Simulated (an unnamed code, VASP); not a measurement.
**Ti in VASP and in the unnamed code**

INCAR

```
SYSTEM = Ti
PREC     = Accurate       ! precision mode
ENCUT    = 520            ! plane-wave cutoff, eV
EDIFF    = 1E-6           ! SCF threshold, eV
ISMEAR   = 0              ! smearing method
SIGMA    = 0.15           ! smearing width, eV
LREAL    = .FALSE.        ! projectors in reciprocal space
LASPH    = .TRUE.         ! aspherical terms in the spheres
NELM     = 80             ! most SCF steps
ALGO     = Fast           ! electronic algorithm
ISIF     = 2              ! what is computed and relaxed
LWAVE    = .FALSE.        ! write WAVECAR
LCHARG   = .FALSE.        ! write CHGCAR
GGA      = PS             ! functional
NBANDS   = 19             ! bands
```

KPOINTS

```
Automatic mesh
0
G
  24 24 14
  0 0 0
```

The input POSCAR:

```
Ti
1.0
    2.7294140230      0.0000000000      0.0000000000
   -1.3647070115      2.3637418814      0.0000000000
    0.0000000000      0.0000000000      5.1843449025
Ti
2
Direct
    0.3333333333      0.6666666667      0.2500000000
    0.6666666667      0.3333333333      0.7500000000
```

Input for the unnamed code:

```yaml
crystal:
  lattice:
    - [2.729414023, 0.0, 0.0]
    - [-1.3647070115, 2.3637418814, 0.0]
    - [0.0, 0.0, 5.1843449025]
  atoms:
    - { symbol: Ti, position: [0.3333333333, 0.6666666667, 0.25] }
    - { symbol: Ti, position: [0.6666666667, 0.3333333333, 0.75] }
basis:
  ecutwfc: 420
kpoints:
  mp_grid: { grid: [24, 24, 14] }
hamiltonian:
  xc: pbesol
scf:
  occupations: { method: gaussian, width: 0.15 }
output:
  forces: true
  stress: true
  eigenvalues: true
```

Alike in both runs: task single point; functional PBEsol; k mesh 24 × 24 × 14; occupations gaussian, width 0.15 eV; no spin polarisation.

```csv
,VASP,unnamed code
version,VASP 6.6.1,unnamed code
potentials or method,"VASP PAW PBE potentials, release 64 (Ti_sv)","scalar-relativistic, plane waves, PAW"
plane-wave cutoff (eV),520,420
valence electrons in the cell,24,24
```

VASP gave:

| Item | Value |
| --- | --- |
| gap on the k mesh at the Fermi level (eV) | none |
| pressure (GPa) | -0.6 |
| traceless stress, the component that is largest in VASP (GPa) | -9.40 |

Task: Which values does the unnamed code return?

Result: gap on the k mesh at the Fermi level (eV): none; pressure (GPa): -0.3; traceless stress, the component that is largest in VASP (GPa): -9.50.

VASP's potentials were made for PBE, not for PBEsol. A gap of «none» marks a metal or a gap that the smearing closes.

Run times:

- unnamed code: 5.9 s of wall time on 1 thread of an Intel Xeon 6975P-C (Granite Rapids), started by `dft run input.yaml --threads 1 --pin off --max-ram 2560MiB --backend cpu --events-out ev --progress --plain --runs-dir out`.

Each run was timed once on a shared host, so it is rough. A time includes anything else that the run computed. The unnamed code was a development build.
